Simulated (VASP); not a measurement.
The system is Co.

```xyz
2
Lattice="2.4295 0.0000 0.0000 -1.2147 2.1040 0.0000 0.0000 0.0000 3.9180" Properties=species:S:1:pos:R:3 pbc="T T T"
Co    0.0000    1.4027    0.9795
Co    1.2147    0.7013    2.9385
```

Base run:

| Quantity | Value |
| --- | --- |
| Program | VASP 6.6.1 |
| Functional | LDA |
| Potentials or basis | VASP PAW LDA potentials, release 64 (Co) |
| Cutoff | 520 eV |
| k mesh | 20 × 20 × 12 |
| Occupations | gaussian, width 0.05 eV |
| Spin | collinear spin, ferromagnetic start |
| Starting moments | [1.5, 1.5] μB |

Its results: pressure -1.3 GPa.

Q: The run is repeated on the same cell with these changes: spin from collinear spin, ferromagnetic start to no spin polarisation; further incar settings from ALGO = Normal; EDIFF = 1e-06; NBANDS = 20 to ALGO = Normal; EDIFF = 1e-07; NBANDS = 16. What comes out?

A: Pressure -12.5 GPa.

Caveats: the cell stands under tension (at least some runs).

Time and hardware: of two timed runs behind this (LDA single point; inputs of 2 atoms), the shorter needed 34 s of wall time and the longer 92 s, on one MPI rank of Intel Xeon 6975P-C (Granite Rapids). The hosts were shared with other jobs, which can slow a run.
